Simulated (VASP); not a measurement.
As:

```
As
1.0
     1.86806   -5.41476    0.00000
     1.86806    5.41476    0.00000
     0.00000    0.00000    4.29897
As
4
Direct
  0.11265 0.88735 0.05556
  0.61265 0.38735 0.44444
  0.88735 0.11265 0.94444
  0.38735 0.61265 0.55556
```

| Quantity | Value |
| --- | --- |
| Program | VASP 6.6.1 |
| Task | relaxation of cell and atoms |
| Functional | PBE |
| Potentials or basis | VASP PAW PBE potentials, release 64 (As) |
| Cutoff | 600 eV |
| k mesh | 12 × 12 × 10 |
| Occupations | gaussian, width 0.1 eV |
| Spin | no spin polarisation |

At the start: pressure 3.4 GPa; volume 21.74 Å³/atom.

Problem. How do energy, volume and symmetry change on relaxing?

Solution. Over 20 steps the energy falls by 24.3 meV/atom and the volume is 24.82 Å³/atom (+14.1 %); space group Cmce (No. 64, to 0.1 Å) before and after.

Step by step:
| step | energy change (eV) | largest force (eV/Å) | pressure (GPa) | volume (Å³) |
| --- | --- | --- | --- | --- |
| 1 | 0.0000 | 0.0558 | 3.38 | 86.97 |
| 2 | -0.0295 | 0.4441 | -1.37 | 92.86 |
| 3 | -0.0392 | 0.2846 | 0.09 | 90.82 |
| 4 | -0.0526 | 0.2095 | 0.08 | 91.71 |
| 5 | -0.0728 | 0.0179 | 0.19 | 94.41 |
| 6 | -0.0733 | 0.0609 | 0.22 | 94.94 |
| 7 | -0.0844 | 0.0674 | -0.13 | 96.43 |
| 8 | -0.0895 | 0.1591 | -0.55 | 98.59 |
| 9 | -0.0955 | 0.0716 | -0.19 | 98.97 |
| 10 | -0.0964 | 0.0327 | 0.00 | 99.16 |
| 11 | -0.0964 | 0.0310 | 0.01 | 99.17 |
| 12 | -0.0969 | 0.0210 | 0.01 | 99.17 |
| 13 | -0.0970 | 0.0276 | 0.02 | 99.16 |
| 14 | -0.0971 | 0.0152 | 0.01 | 99.20 |
| 15 | -0.0971 | 0.0046 | 0.00 | 99.24 |
| 16 | -0.0972 | 0.0035 | -0.01 | 99.26 |
| 17 | -0.0973 | 0.0089 | -0.04 | 99.32 |
| 18 | -0.0974 | 0.0052 | 0.02 | 99.24 |
| 19 | -0.0974 | 0.0055 | 0.01 | 99.24 |
| 20 | -0.0974 | 0.0017 | -0.01 | 99.26 |

Final structure:
```cif
data_structure
_symmetry_space_group_name_H-M 'P 1'
_symmetry_Int_Tables_number 1
_cell_length_a 6.0109
_cell_length_b 6.0109
_cell_length_c 4.6845
_cell_angle_alpha 90.000
_cell_angle_beta 90.000
_cell_angle_gamma 144.094
_cell_volume 99.26
loop_
_atom_site_label
_atom_site_type_symbol
_atom_site_fract_x
_atom_site_fract_y
_atom_site_fract_z
_atom_site_occupancy
As1 As 0.10594 0.89406 0.06873 1
As2 As 0.60594 0.39406 0.43127 1
As3 As 0.89406 0.10594 0.93127 1
As4 As 0.39406 0.60594 0.56873 1
```

The PBE cell relaxation behind this (4 atoms in its input) took 50 min of wall time on one MPI rank of Intel Xeon 8259CL. Command: `mpirun -np 1 vasp_std > vasp.out`. The host was shared with other jobs, which can slow a run.
